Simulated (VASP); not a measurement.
# GaP (CsCl type) (Pm-3m) in VASP: notebook

The runs below take GaP (CsCl type) through single point, with PBE.

All numbers are computed with VASP 6.6.1; they aren't measurements. Logs are shortened: lines on timing, memory, paths and dates and some standing lists are left out, and cuts for length are marked.

### 1 The cell of the first run

It takes space group Pm-3m (No. 221, cubic). The conventional cell has a = 2.714 Å, b = 2.714 Å, c = 2.714 Å, α = 90.00°, β = 90.00°, γ = 90.00°. Within 3.1 Å of Ga (site symmetry m-3m) lie 8 P at 2.35 Å and 6 Ga at 2.71 Å. Within 3.1 Å of P (site symmetry m-3m) lie 8 Ga at 2.35 Å and 6 P at 2.71 Å.

### 2 Single point, PBE

File INCAR:

```
SYSTEM = GaP
ALGO = Normal ; EDIFF = 1E-6
ENCUT = 500 ; GGA = PE
GGA_COMPAT = .FALSE. ; ISIF = 2
ISMEAR = -1 ; LASPH = .TRUE.
LCHARG = .TRUE. ; LELF = .TRUE.
LREAL = .FALSE. ; LVHAR = .TRUE.
LWAVE = .FALSE. ; NBANDS = 16
NELM = 120 ; PREC = Accurate
SIGMA = 0.1
```

File KPOINTS:

```
k-points
0
G
  16 16 16
  0 0 0
```

File POSCAR:

```
GaP
1.0
    2.7136710177      0.0000000000      0.0000000000
    0.0000000000      2.7136710177      0.0000000000
    0.0000000000      0.0000000000      2.7136710177
Ga P
1 1
Direct
    0.0000000000      0.0000000000      0.0000000000
    0.5000000000      0.5000000000      0.5000000000
```

Potentials or basis: VASP PAW PBE potentials, release 64 (Ga_d, P).

The run is started by

```
$ cat potpaw_PBE.64/Ga_d/POTCAR potpaw_PBE.64/P/POTCAR > POTCAR
$ mpirun -np 1 vasp_std > vasp.out
```

OUTCAR:

```text
SYSTEM = GaP
   EDIFF = 1E-6
   ENCUT = 500
   GGA = PE
   ISIF = 2
   ISMEAR = -1
   LASPH = .TRUE.
   LREAL = .FALSE.
   NELM = 120
   PREC = Accurate

 ion  position               nearest neighbor table
   1  0.000  0.000  0.000-   2 2.35   2 2.35   2 2.35   2 2.35   2 2.35   2 2.35   2 2.35   2 2.35

   2  0.500  0.500  0.500-   1 2.35   1 2.35   1 2.35   1 2.35   1 2.35   1 2.35   1 2.35   1 2.35

  LATTYP: Found a simple cubic cell.
 ALAT       =     2.7136710177

  Lattice vectors:

 A1 = (   2.7136710177,   0.0000000000,   0.0000000000)
 A2 = (   0.0000000000,   2.7136710177,   0.0000000000)
 A3 = (   0.0000000000,   0.0000000000,   2.7136710177)

Analysis of symmetry for initial positions (statically):
=====================================================================
 Subroutine PRICEL returns:
 Original cell was already a primitive cell.

 Routine SETGRP: Setting up the symmetry group for a
 simple cubic supercell.

 Subroutine GETGRP returns: Found 48 space group operations
 (whereof 48 operations were pure point group operations)
 out of a pool of 48 trial point group operations.

The static configuration has the point symmetry O_h .

Analysis of symmetry for dynamics (positions and initial velocities):
=====================================================================
 Subroutine PRICEL returns:
 Original cell was already a primitive cell.

 Routine SETGRP: Setting up the symmetry group for a
 simple cubic supercell.

 Subroutine GETGRP returns: Found 48 space group operations
 (whereof 48 operations were pure point group operations)
 out of a pool of 48 trial point group operations.

The dynamic configuration has the point symmetry O_h .

 Subroutine INISYM returns: Found 48 space group operations
 (whereof 48 operations are pure point group operations),
 and found     1 'primitive' translations

----------------------------------------------------------------------------------------

                                     Primitive cell

  volume of cell :      19.9835

  direct lattice vectors                    reciprocal lattice vectors
     2.713671018  0.000000000  0.000000000     0.368504507  0.000000000  0.000000000
     0.000000000  2.713671018  0.000000000     0.000000000  0.368504507  0.000000000
     0.000000000  0.000000000  2.713671018     0.000000000  0.000000000  0.368504507

  length of vectors
     2.713671018  2.713671018  2.713671018     0.368504507  0.368504507  0.368504507

  position of ions in fractional coordinates (direct lattice)
     0.000000000  0.000000000  0.000000000
     0.500000000  0.500000000  0.500000000

  ion indices of the primitive-cell ions
   primitive index   ion index
                 1           1
                 2           2

----------------------------------------------------------------------------------------

 KPOINTS: k-points

Automatic generation of k-mesh.
 Grid dimensions read from file:
 generate k-points for:   16   16   16

 Generating k-lattice:

  Cartesian coordinates                     Fractional coordinates (reciprocal lattice)
     0.023031532  0.000000000  0.000000000     0.062500000  0.000000000  0.000000000
     0.000000000  0.023031532  0.000000000     0.000000000  0.062500000  0.000000000
     0.000000000  0.000000000  0.023031532     0.000000000  0.000000000  0.062500000

  Length of vectors
     0.023031532  0.023031532  0.023031532

  Shift w.r.t. Gamma in fractional coordinates (k-lattice)
     0.000000000  0.000000000  0.000000000

 Subroutine IBZKPT returns following result:
 ===========================================

 Found    165 irreducible k-points:

 Following reciprocal coordinates:
            Coordinates               Weight
  0.000000  0.000000  0.000000      1.000000
  0.062500  0.000000  0.000000      6.000000
  0.125000  0.000000  0.000000      6.000000
  0.187500  0.000000  0.000000      6.000000
  0.250000  0.000000  0.000000      6.000000
  0.312500  0.000000  0.000000      6.000000
[... 16 lines left out ...]
  0.437500  0.125000  0.000000     24.000000
  0.500000  0.125000  0.000000     12.000000
 [... further k-points ...]
   k-points           NKPTS =    165   k-points in BZ     NKDIM =    165   number of bands    NBANDS=     16
   number of dos      NEDOS =    301   number of ions     NIONS =      2
   total plane-waves  NPLWV =   8000
   dimension x,y,z NGX =    20 NGY =   20 NGZ =   20
   dimension x,y,z NGXF=    40 NGYF=   40 NGZF=   40
   ions per type =               1   1
   NGX,Y,Z   is equivalent  to a cutoff of  12.25, 12.25, 12.25 a.u.
   NGXF,Y,Z  is equivalent  to a cutoff of  24.50, 24.50, 24.50 a.u.
 SYSTEM =  GaP
   PREC   = accura    normal or accurate (medium, high low for compatibility)
   ISTART =      0    job   : 0-new  1-cont  2-samecut
   ICHARG =      2    charge: 1-file 2-atom 10-const
   ISPIN  =      1    spin polarized calculation?
   LNONCOLLINEAR =      F non collinear calculations
   LSORBIT =      F    spin-orbit coupling
   LASPH  =      T    aspherical Exc in radial PAW
   ENCUT  =  500.0 eV  36.75 Ry    6.06 a.u.   4.95  4.95  4.95*2*pi/ulx,y,z
   NELM   =    120;   NELMIN=  2; NELMDL= -5     # of ELM steps
   EDIFF  = 0.1E-05   stopping-criterion for ELM
   LREAL  =      F    real-space projection
   EDIFFG = 0.1E-04   stopping-criterion for IOM
   NSW    =      0    number of steps for IOM
   IBRION =     -1    ionic relax: 0-MD 1-quasi-New 2-CG
   NFREE  =      0    steps in history (QN), initial steepest desc. (CG)
   ISIF   =      2    stress and relaxation
   ISYM   =      2    0-nonsym 1-usesym 2-fastsym
   POTIM  = 0.5000    time-step for ionic-motion
   TEBEG  =    0.0;   TEEND  =   0.0 temperature during run
   PSTRESS=    0.0 pullay stress
   NELECT =      18.0000    total number of electrons
   NUPDOWN=      -1.0000    fix difference up-down
   EMIN   =  10.00;   EMAX   =-10.00  energy-range for DOS
   EFERMI =   0.00;   METHOD = LEGACY
   ISMEAR =    -1;   SIGMA  =   0.10  broadening in eV -4-tet -1-fermi 0-gaus
   EFERMI_NEDOS =   21; number of points for ismear=-14 and -15
   IALGO  =     38    algorithm
   IMIX   =      4    mixing-type and parameters
     AMIX     =   0.40;   BMIX     =  1.00
     AMIX_MAG =   1.60;   BMIX_MAG =  1.00
  volume/ion in A,a.u.               =       9.99        67.43
  Fermi-wavevector in a.u.,A,eV,Ry     =   1.581036  2.987725 34.010148  2.499675
  Thomas-Fermi vector in A             =   2.681173
   LORBIT       =      0    0 simple, 1 ext, 2 COOP (PROOUT), +10 PAW based schemes
   GGA     = PE    functional components
   LHFCALC =     F    Hartree Fock is set to
   AEXX    =    0.0000 exact exchange contribution
   IVDW    =     0    specifies the selected vdW correction
   LEPSILON=     F    determine dielectric tensor
   LRPA    =     F    only Hartree local field effects (RPA)
 non-spin polarized calculation
  energy-cutoff  :      500.00
  volume of cell :       19.98
 maximum number of plane-waves:       520
 NGX is ok and might be reduce to    20

 number of electron      18.0000025 magnetization

 Free energy of the ion-electron system (eV)
  ---------------------------------------------------
  ext. energy  EPLUGINS =         0.00000000
  ---------------------------------------------------
  free energy    TOTEN  =        -4.53918082 eV

  energy without entropy =       -4.51920953  energy(sigma->0) =       -4.52919518

 E-fermi :  14.6237     XC(G=0): -13.8960

 val. band max:       14.6204508746   @ k =   0.5000   0.2500   0.2500
 cond. band min:      14.6568623010   @ k =   0.1875   0.1875   0.0000
 fundamental gap:      0.0364114264
 Fermi energy:        14.6236981867

 k-point     1 :       0.0000    0.0000    0.0000
  band No.  band energies     occupation
      1      -4.5929      2.00000
      2      -1.4828      2.00000
      3      -1.4828      2.00000
      4      -0.8892      2.00000
      5      -0.8892      2.00000
      6      -0.8892      2.00000
[... 8 lines left out ...]
     15      31.5409      0.00000
     16      32.2606      0.00000

 k-point     2 :       0.0625    0.0000    0.0000
  band No.  band energies     occupation
      1      -4.5154      2.00000
      2      -1.4790      2.00000
      3      -1.4699      2.00000
      4      -0.8994      2.00000
      5      -0.8994      2.00000
      6      -0.8880      2.00000
[... 8 lines left out ...]
     15      31.5670      0.00000
     16      31.7841      0.00000

 k-point     3 :       0.1250    0.0000    0.0000
  band No.  band energies     occupation
      1      -4.2839      2.00000
      2      -1.4683      2.00000
      3      -1.4326      2.00000
      4      -0.9283      2.00000
      5      -0.9283      2.00000
      6      -0.8847      2.00000
[... 8 lines left out ...]
     15      30.6894      0.00000
     16      31.6430      0.00000

 k-point     4 :       0.1875    0.0000    0.0000
  band No.  band energies     occupation
      1      -3.9026      2.00000
      2      -1.4522      2.00000
      3      -1.3746      2.00000
      4      -0.9711      2.00000
      5      -0.9711      2.00000
      6      -0.8797      2.00000
[... 8 lines left out ...]
     15      29.4346      0.00000
     16      31.0762      0.00000

 k-point     5 :       0.2500    0.0000    0.0000
  band No.  band energies     occupation
      1      -3.3810      2.00000
      2      -1.4332      2.00000
      3      -1.3005      2.00000
      4      -1.0207      2.00000
      5      -1.0207      2.00000
      6      -0.8738      2.00000
[... 8 lines left out ...]
     15      28.5551      0.00000
     16      29.3972      0.00000

 k-point     6 :       0.3125    0.0000    0.0000
  band No.  band energies     occupation
      1      -2.7424      2.00000
      2      -1.4141      2.00000
      3      -1.2093      2.00000
      4      -1.0696      2.00000
      5      -1.0696      2.00000
      6      -0.8680      2.00000
[... 8 lines left out ...]
     15      27.9536      0.00000
     16      29.7250      0.00000

 k-point     7 :       0.3750    0.0000    0.0000
  band No.  band energies     occupation
      1      -2.0597      2.00000
      2      -1.3979      2.00000
      3      -1.1105      2.00000
      4      -1.1105      2.00000
      5      -1.0687      2.00000
      6      -0.8630      2.00000
[... 8 lines left out ...]
     15      26.7978      0.00000
     16      32.2074      0.00000

 k-point     8 :       0.4375    0.0000    0.0000
  band No.  band energies     occupation
      1      -1.5751      2.00000
      2      -1.3871      2.00000
      3      -1.1374      2.00000
      4      -1.1374      2.00000
      5      -0.8597      2.00000
      6      -0.7433      2.00000
[... 8 lines left out ...]
     15      26.0201      0.00000
     16      32.3083      0.00000

 k-point     9 :       0.5000    0.0000    0.0000
  band No.  band energies     occupation
      1      -1.4517      2.00000
      2      -1.3833      2.00000
      3      -1.1469      2.00000
      4      -1.1469      2.00000
      5      -0.8585      2.00000
      6      -0.4438      2.00000
[... 8 lines left out ...]
     15      25.7395      0.00000
     16      32.3445      0.00000
[... 172 lines left out ...]
 k-point    19 :       0.1875    0.1250    0.0000
  band No.  band energies     occupation
      1      -3.6108      2.00000
      2      -1.4187      2.00000
      3      -1.3430      2.00000
      4      -0.9946      2.00000
      5      -0.9661      2.00000
      6      -0.9156      2.00000
[... 8 lines left out ...]
     15      29.3959      0.00000
     16      29.7215      0.00000

 k-point    20 :       0.2500    0.1250    0.0000
  band No.  band energies     occupation
      1      -3.1114      2.00000
      2      -1.4000      2.00000
      3      -1.2791      2.00000
      4      -1.0142      2.00000
      5      -1.0105      2.00000
      6      -0.9092      2.00000
[... 8 lines left out ...]
     15      28.7747      0.00000
     16      29.6107      0.00000

 k-point    21 :       0.3125    0.1250    0.0000
  band No.  band energies     occupation
      1      -2.5232      2.00000
      2      -1.3828      2.00000
      3      -1.2433      2.00000
      4      -1.0617      2.00000
      5      -0.9473      2.00000
      6      -0.9026      2.00000
[... 8 lines left out ...]
     15      29.5155      0.00000
     16      29.9559      0.00000

 k-point    22 :       0.3750    0.1250    0.0000
  band No.  band energies     occupation
      1      -1.9577      2.00000
      2      -1.3705      2.00000
      3      -1.2552      2.00000
      4      -1.1015      2.00000
      5      -0.8969      2.00000
      6      -0.7009      2.00000
[... 8 lines left out ...]
     15      29.3068      0.00000
     16      30.3228      0.00000

 k-point    23 :       0.4375    0.1250    0.0000
  band No.  band energies     occupation
      1      -1.5998      2.00000
      2      -1.3706      2.00000
      3      -1.2834      2.00000
      4      -1.1279      2.00000
      5      -0.8930      2.00000
      6      -0.2001      2.00000
[... 8 lines left out ...]
     15      28.5585      0.00000
     16      30.6136      0.00000

 k-point    24 :       0.5000    0.1250    0.0000
  band No.  band energies     occupation
      1      -1.4786      2.00000
      2      -1.3875      2.00000
      3      -1.2981      2.00000
      4      -1.1371      2.00000
      5      -0.8917      2.00000
      6       0.1750      2.00000
[... 8 lines left out ...]
     15      28.2706      0.00000
     16      30.7269      0.00000

 [... further k-points ...]

------------------------ aborting loop because EDIFF is reached ----------------------------------------

  FORCE on cell =-STRESS in cart. coord.  units (eV):
  Direction    XX          YY          ZZ          XY          YZ          ZX
  --------------------------------------------------------------------------------------
  -------------------------------------------------------------------------------------
  Total       14.9850070     14.9850070     14.9850070      0.0000000     -0.0000000     -0.0000000
  in kB     1201.4230027   1201.4230027   1201.4230027      0.0000000     -0.0000000     -0.0000000
  external PRESSURE =    1201.4230027 kB  Pullay stress =       0.0000000 kB

 VOLUME and BASIS-vectors are now :
 -----------------------------------------------------------------------------
  energy-cutoff  :      500.00
  volume of cell :       19.98
      direct lattice vectors                 reciprocal lattice vectors
     2.713671018  0.000000000  0.000000000     0.368504507  0.000000000  0.000000000
     0.000000000  2.713671018  0.000000000     0.000000000  0.368504507  0.000000000
     0.000000000  0.000000000  2.713671018     0.000000000  0.000000000  0.368504507

 POSITION                                       TOTAL-FORCE (eV/Angst)
 -----------------------------------------------------------------------------------
      0.00000      0.00000      0.00000         0.000000      0.000000      0.000000
      1.35684      1.35684      1.35684         0.000000      0.000000      0.000000
 -----------------------------------------------------------------------------------
    total drift:                               -0.000000      0.000000      0.000000

  FREE ENERGIE OF THE ION-ELECTRON SYSTEM (eV)
  ---------------------------------------------------
  free  energy   TOTEN  =        -4.5391808211 eV

  energy  without entropy=       -4.5192095318  energy(sigma->0) =       -4.52919518
```

It took 18 s on 1 thread of Intel Xeon 8259CL, shared host; peak memory 0.16 GiB.

What came out:

```
Free energy            : -4.5392 eV
Pressure               : 120.1 GPa
Band gap on the k mesh : zero (bands 9 and 10 overlap by 5.93 eV)
```

Caveat: the cell stands under pressure.

(Continued in part 2 of 2.)

The gap in the log of VASP goes by the Fermi energy; the results here count the filled bands.